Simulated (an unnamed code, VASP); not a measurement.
**Nb5O: VASP beside the unnamed code**

```
CELL_PARAMETERS angstrom
5.21242 0.00000 0.00000
-2.60621 4.51409 0.00000
0.00000 0.00000 4.96095
ATOMIC_POSITIONS crystal
Nb 0.33333 0.66667 0.00000
Nb 0.66667 0.33333 0.00000
Nb 0.50000 0.00000 0.50000
Nb 0.50000 0.50000 0.50000
Nb 0.00000 0.50000 0.50000
O 0.00000 0.00000 0.00000
```

Change from the starting cell: species swapped into the YRh5 type (P6/mmm, No. 191).

Alike in both runs: functional PBE; k mesh 12 × 12 × 8; occupations gaussian, width 0.1 eV; no spin polarisation.

The unnamed code relaxed the structure, and its values are those at the end. VASP's run is a single point on that final structure, the one shown.

```csv
,VASP,unnamed code
version,VASP 6.6.1,unnamed code
potentials or method,"VASP PAW PBE potentials, release 64 (Nb_sv, O)","scalar-relativistic, plane waves, PAW"
plane-wave cutoff (eV),520,420
valence electrons in the cell,71,71
```

|  | VASP | unnamed code | unnamed code less VASP |
| --- | --- | --- | --- |
| gap on the k mesh at the Fermi level (eV) | none | none | - |
| pressure (GPa) | -0.2 | 0.0 | +0.17 |

A gap of «none» marks a metal or a gap that the smearing closes. With one functional, cell and mesh, what is left measures potentials, basis and numerics.

How long it took:

- unnamed code: 191 s of wall time on 1 thread of an Arm Neoverse V1, started by `dft run input.yaml --threads 1 --pin off --max-ram 2560MiB --backend cpu --events-out ev --progress --plain --runs-dir out`.

Each time is that of a single run on a shared host, so it is rough. The unnamed code's time covers its whole relaxation, of 6 steps. The unnamed code was a development build.
